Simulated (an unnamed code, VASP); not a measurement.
# One calculation of C, two programs

Contents of INCAR:

```
SYSTEM = C
PREC     = Accurate       ! precision mode
ENCUT    = 520            ! plane-wave cutoff, eV
EDIFF    = 1E-6           ! SCF threshold, eV
ISMEAR   = 0              ! smearing method
SIGMA    = 0.05           ! smearing width, eV
LREAL    = .False.        ! projectors in reciprocal space
LASPH    = .True.         ! aspherical terms in the spheres
NELM     = 80             ! most SCF steps
ALGO     = Normal         ! electronic algorithm
ISIF     = 2              ! what is computed and relaxed
LWAVE    = .False.        ! write WAVECAR
LCHARG   = .True.         ! write CHGCAR
GGA      = PE             ! functional
IVDW     = 12             ! dispersion correction
LELF     = .True.         ! ELF
LVHAR    = .True.       
NBANDS   = 11             ! bands
```

File KPOINTS:

```
regular mesh
0
Gamma
  15 15 15
  0 0 0
```

File POSCAR:

```
C
1.0
    1.2324809262      0.7115731945      3.3609366220
   -1.2324809262      0.7115731945      3.3609366220
    0.0000000000     -1.4231463891      3.3609366220
C
2
Direct
    0.1630375184      0.1630375184      0.1524974924
    0.8369624816      0.8369624816      0.8475025076
```

Input for the unnamed code:

```yaml
crystal:
  lattice:
    - [1.2324809262, 0.7115731945, 3.360936622]
    - [-1.2324809262, 0.7115731945, 3.360936622]
    - [0.0, -1.4231463891, 3.360936622]
  atoms:
    - { symbol: C, position: [0.1630375184, 0.1630375184, 0.1524974924] }
    - { symbol: C, position: [0.8369624816, 0.8369624816, 0.8475025076] }
basis:
  ecutwfc: 520.0
kpoints:
  mp_grid: { grid: [15, 15, 15] }
hamiltonian:
  xc: pbe
  pseudopotentials: { kind: paw, paw: { folder: soft_1 } }
  dispersion: d3bj
scf:
  occupations: { method: gaussian, width: 0.05 }
output:
  forces: true
  stress: true
  eigenvalues: true
```

Change from the starting cell: mode 4 frozen in at -0.071 Å and mode 6 at +0.015 Å (largest displacements).

Alike in both runs: task single point; functional PBE; dispersion D3(BJ); k mesh 15 × 15 × 15; occupations gaussian, width 0.05 eV; no spin polarisation.

```csv
,VASP,unnamed code
version,VASP 6.6.1,unnamed code
potentials or method,"VASP PAW PBE potentials, release 64 (C)","scalar-relativistic, plane waves, PAW"
plane-wave cutoff (eV),520,520
valence electrons in the cell,8,8
```

```csv
,VASP,unnamed code,unnamed code less VASP
gap on the k mesh at the Fermi level (eV),0.58,0.58,0.000
least direct gap on the mesh (eV),0.58,0.58,0.000
pressure (GPa),-0.4,-0.8,-0.45
"traceless stress, the component that is largest in VASP (GPa)",4.39,4.07,-0.320
rms of the force components (eV/Å),1.606,1.610,+0.0035
```

Atom by atom the forces differ by 0.006 eV/Å (rms over components).

Run times:

|  | unnamed code | VASP |
| --- | --- | --- |
| wall time | 5 s | not given |
| run on | 1 thread | 1 core |
| processor | AMD EPYC 9R45 (Zen 5) | AMD EPYC 9R45 (Zen 5) |
| launch command | `dft run input.yaml --threads 1 --pin off --max-ram 2048MiB --backend cpu --events-out ev --progress --plain --runs-dir out` | `mpirun -np 1 vasp_std > vasp.out` |

Each time is that of a single run on a shared host, so it is rough. A time includes anything else that the run computed. The unnamed code was a development build. These times show the scale of the cost.
